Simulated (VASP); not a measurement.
A run of VASP 6.6.1 is set up as follows.

INCAR

```
PREC = Accurate ; ENCUT = 600
EDIFF = 1E-6 ; ISMEAR = 0
SIGMA = 0.1 ; LREAL = False
LASPH = True ; NELM = 120
ALGO = Normal ; ISIF = 2
LWAVE = False ; LCHARG = True
GGA = PE ; LELF = True
LVHAR = True ; NBANDS = 13
GGA_COMPAT = False
```

The input KPOINTS:

```
Automatic mesh
0
Gamma
  6 6 4
```

The input POSCAR:

```
AlCN
1.0
    2.9069553400      0.0000000000      0.0000000000
    0.0000000000      2.9069553400      0.0000000000
    0.0000000000      0.0000000000      4.0833988000
Al C N
1 1 1
Direct
    0.5000000000      0.5000000000      0.5000000000
    0.5000000000      0.5000000000      0.0000000000
    0.0000000000      0.0000000000      0.0000000000
```

Potentials or basis: VASP PAW PBE potentials, release 64 (Al, C, N).

The run is started by

```bash
$ cat potpaw_PBE.64/Al/POTCAR potpaw_PBE.64/C/POTCAR potpaw_PBE.64/N/POTCAR > POTCAR
$ mpirun -np 1 vasp_std > vasp.out
```

Problem. Predict the pressure.

Solution. -14.4 GPa.

Problem. Predict the band gap on the k mesh.

Solution. Zero (bands 6 and 7 overlap by 2.12 eV).

Stress tensor (GPa, compression positive):
```
-12.04   0.00   0.00
  0.00 -12.04   0.00
  0.00   0.00 -19.13
```

Caveat: the k points lie up to 0.38 Å⁻¹ apart, too coarse for converged energies and pressures of a metal.

Timing: the PBE single point behind this (3 atoms in its input) took 12 s of wall time on one MPI rank of Intel Xeon (Emerald Rapids). The host was shared, so the time is rough.
